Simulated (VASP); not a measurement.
# B16CN16O2 in VASP: further runs, part 2 of 2

VASP 6.6.1. The steps go on from the part before.

## Step 4: Single point, PBE+D3(BJ)

File INCAR:

```
SYSTEM = B16CN16O2
PREC = Accurate
ENCUT = 520
EDIFF = 1E-6
ISMEAR = -1
SIGMA = 0.05
LREAL = Auto
LASPH = .TRUE.
NELM = 120
ALGO = Normal
ISIF = 2
LWAVE = .FALSE.
LCHARG = .FALSE.
GGA = PE
IVDW = 12
NBANDS = 95
GGA_COMPAT = .FALSE.
NELMDL = -8
```

File KPOINTS:

```
Automatic mesh
0
G
  1 1 1
  0 0 0
```

File POSCAR:

```
B16CN16O2
1.0
   10.0400000000      0.0000000000      0.0000000000
   -5.0200000000      8.6948950000      0.0000000000
    0.0000000000      0.0000000000     12.0000000000
B N C O
16 16 1 2
Direct
   -0.0044265113     -0.0035464488      0.0777522500
   -0.0029944500      0.2478360003      0.0704639167
   -0.0043568848      0.4978390193      0.0781765833
   -0.0095630323      0.7446342940      0.1092995000
    0.2518280278      0.0051295617      0.0785041667
    0.2474822791      0.2486059924      0.0720613333
    0.2475049302      0.4975819720      0.0723471667
    0.2520047242      0.7454331536      0.0791950000
    0.4982576175     -0.0016415379      0.0644358333
    0.4985080049      0.2497602329      0.0641837500
    0.4978362073      0.4982815779      0.0680272500
    0.4984934701      0.7474753864      0.0644989167
    0.7474320759     -0.0021217047      0.0659231667
    0.7474626067      0.2481993170      0.0659997500
    0.7474633945      0.4978979045      0.0716251667
    0.7474334611      0.7482649302      0.0714020000
    0.1643184857      0.0817550988      0.0782492500
    0.1639828773      0.3313207348      0.0718902500
    0.1643377706      0.5812233500      0.0788383333
    0.1727926298      0.8357555784      0.0944289167
    0.4150779690      0.0826304400      0.0644812500
    0.4139541499      0.3314345947      0.0676433333
    0.4139545867      0.5811784961      0.0678285000
    0.4150922132      0.8311296456      0.0647629167
    0.6639074095      0.0812960939      0.0641688333
    0.6640308689      0.3312454032      0.0644398333
    0.6635966122      0.5811300769      0.0703016667
    0.6640403316      0.8314591493      0.0642234167
    0.9139164311      0.0814099538      0.0696629167
    0.9139255314      0.3312006643      0.0698710000
    0.9115873146      0.5785513224      0.0823083333
    0.9115892604      0.8317219472      0.0818713333
    0.4279431245      1.0214882411      0.3341212500
    0.0934893610      0.7965187619      0.2058901667
    0.3874747506      1.0968355570      0.3752890833
```

Launch:

```console
cat potpaw_PBE.64/B/POTCAR potpaw_PBE.64/N/POTCAR potpaw_PBE.64/C/POTCAR potpaw_PBE.64/O/POTCAR > POTCAR
mpirun -np 1 vasp_gam > vasp.out
```

It took 6.4 min on 1 thread of Intel Xeon 8481C, shared host; peak memory 1 GiB.

Results (log left out):

```
Free energy                : -302.5701 eV
Largest force              : 0.936 eV/Å
Band gap on the k mesh     : 3.70 eV
Dispersion energy per atom : -0.077 eV
```

Forces on the atoms (eV/Å):
```
B    0.002  0.004  0.000
B   -0.001  0.001 -0.001
B    0.004  0.001  0.000
B   -0.075 -0.043 -0.093
B    0.001  0.000 -0.008
B   -0.001  0.001  0.000
B   -0.001 -0.002  0.001
B    0.001  0.001 -0.006
B   -0.001  0.000 -0.003
B    0.001  0.001 -0.001
B    0.000  0.001 -0.001
B    0.001  0.000 -0.002
B    0.000  0.002 -0.001
B    0.000  0.002 -0.001
B   -0.003  0.001 -0.002
B   -0.001 -0.002 -0.003
N    0.001 -0.003 -0.001
N    0.001  0.000  0.000
N   -0.002  0.001 -0.001
N    0.067  0.038 -0.122
N    0.000 -0.003  0.003
N    0.000 -0.001  0.000
N    0.000  0.000  0.000
N   -0.001  0.000  0.002
N    0.002 -0.001  0.001
N    0.001 -0.001  0.001
N    0.001  0.001 -0.001
N    0.000 -0.001  0.001
N    0.001  0.000  0.000
N    0.000  0.000  0.000
N    0.002  0.003  0.003
N    0.005 -0.001  0.003
C    0.643 -0.540 -0.404
O    0.001 -0.001  0.230
O   -0.647  0.540  0.408
```

Levels at points of the mesh, in eV from the valence-band top:
```csv
k point,band 69,band 70,band 71,band 72,band 73,band 74,band 75,band 76
"(0.00, 0.00, 0.00)",-0.73,-0.66,-0.21,0.00,3.70,4.16,4.23,5.04
```

Caveat: the k points lie up to 0.72 Å⁻¹ apart; there is no dipole correction, which matters where the two faces differ.

## Step 5: Single point, PBE+D3(BJ)

File INCAR:

```
PREC = Accurate
ENCUT = 520
EDIFF = 1E-6
ISMEAR = -1
SIGMA = 0.05
LREAL = Auto
LASPH = T
NELM = 120
ALGO = Normal
ISIF = 2
LWAVE = F
LCHARG = F
GGA = PE
IVDW = 12
NBANDS = 95
GGA_COMPAT = F
NELMDL = -8
```

File KPOINTS:

```
Automatic mesh
0
Gamma
  1 1 1
```

File POSCAR:

```
B16CN16O2
1.0
   10.0400000000      0.0000000000      0.0000000000
   -5.0200000000      8.6948950000      0.0000000000
    0.0000000000      0.0000000000     12.0000000000
B N C O
16 16 1 2
Direct
    0.0018252535      0.0105843716      0.0750839167
    0.0018224381      0.2605875057      0.0751782500
    0.0017439682      0.5105407253      0.0747470833
    0.0017431251      0.7605733019      0.0745962500
    0.2518318546      0.0106479722      0.0742448333
    0.2518021416      0.2605751996      0.0749050000
    0.2518380563      0.5105587819      0.0747099167
    0.2516287416      0.7605042959      0.0737797500
    0.5017824112      0.0107648223      0.0742607500
    0.5017463114      0.2605758896      0.0744260000
    0.5017524839      0.5105503862      0.0747394167
    0.5017837185      0.7604232139      0.0747315000
    0.7517954897      0.0105682702      0.0751509167
    0.7517791717      0.2606159131      0.0749735833
    0.7517394804      0.5105562517      0.0749391667
    0.7517696848      0.7605333934      0.0751023333
    0.1684568879      0.0938962460      0.0747781667
    0.1684571412      0.3439206569      0.0750309167
    0.1684450823      0.5939248260      0.0743930833
    0.1684395888      0.8438857514      0.0739863333
    0.4184506962      0.0939346594      0.0736014167
    0.4184480433      0.3439112261      0.0746661667
    0.4184478799      0.5939071145      0.0742770833
    0.4184148076      0.8439284201      0.0747684167
    0.6684179355      0.0938946359      0.0749781667
    0.6684461291      0.3439042105      0.0747842500
    0.6684441906      0.5939063094      0.0749416667
    0.6684110557      0.8438932270      0.0751440000
    0.9184402473      0.0938976261      0.0752633333
    0.9184436308      0.3439026003      0.0750921667
    0.9184531896      0.5939075745      0.0748510000
    0.9184388355      0.8438997826      0.0750113333
    0.3580406417      0.8279792913      0.3449922500
    0.3676360237      0.7165272266      0.3476457500
    0.3483640139      0.9394065138      0.3430302500
```

Launch:

```console
cat potpaw_PBE.64/B/POTCAR potpaw_PBE.64/N/POTCAR potpaw_PBE.64/C/POTCAR potpaw_PBE.64/O/POTCAR > POTCAR
mpirun -np 1 vasp_gam > vasp.out
```

It took 14 min on 1 thread of Intel Xeon (Emerald Rapids), shared host; peak memory 1 GiB.

Results (log left out):

| Quantity | Value |
| --- | --- |
| Free energy | -306.9669 eV |
| Largest force | 0.632 eV/Å |
| Band gap on the k mesh | 5.32 eV |
| Dispersion energy per atom | -0.076 eV |

Forces on the atoms (eV/Å):
```
B    0.001  0.001  0.000
B    0.001  0.000  0.001
B   -0.001 -0.001  0.000
B   -0.001 -0.001  0.000
B    0.000  0.002  0.000
B    0.001  0.000  0.001
B    0.001 -0.001  0.000
B   -0.002 -0.001 -0.002
B   -0.001  0.004 -0.001
B   -0.001  0.000  0.000
B    0.000 -0.001  0.000
B    0.002 -0.002 -0.001
B    0.000  0.000  0.000
B   -0.001  0.001  0.000
B   -0.001 -0.001  0.000
B    0.000 -0.001  0.000
N   -0.001  0.000  0.000
N   -0.001  0.001 -0.001
N   -0.001  0.001 -0.002
N    0.000  0.000  0.001
N    0.000 -0.001 -0.001
N   -0.001  0.001  0.000
N   -0.001  0.001  0.001
N   -0.001  0.000  0.002
N    0.000 -0.001  0.000
N    0.000  0.001  0.000
N    0.000  0.001  0.000
N   -0.001  0.000  0.000
N   -0.001  0.000 -0.001
N    0.000  0.001 -0.001
N    0.000  0.001  0.000
N    0.000  0.000  0.000
C    0.006 -0.005 -0.001
O    0.354 -0.522  0.017
O   -0.352  0.524 -0.014
```

Levels at points of the mesh, in eV from the valence-band top:
| k point | band 68 | band 69 | band 70 | band 71 | band 72 | band 73 | band 74 | band 75 | band 76 | band 77 |
| --- | --- | --- | --- | --- | --- | --- | --- | --- | --- | --- |
| (0.00, 0.00, 0.00) | -0.21 | -0.20 | -0.01 | 0.00 | 0.00 | 5.32 | 5.65 | 5.68 | 5.69 | 6.20 |

Caveat: the k points lie up to 0.72 Å⁻¹ apart; there is no dipole correction, which matters where the two faces differ.

## Step 6: Summary

```tsv
cell	gap on the mesh (eV)	largest force (eV/Å)
as given, atomic positions A	5.31	0.64
as given, atomic positions B	5.32	0.62
as given, atomic positions C	3.70	0.94
as given, atomic positions D	5.32	0.63
```

Alike in all rows: task single point; level PBE+D3(BJ); potentials or basis VASP PAW PBE potentials, release 64 (B, N, C, O); no spin polarisation; k mesh 1 × 1 × 1; cutoff (eV) 520; smearing fermi-dirac 0.05 eV.

Caveats: all runs use coarse meshes; there is no dipole correction, which matters where the two faces differ.

Absolute energies hang on the potentials; compare differences alone.
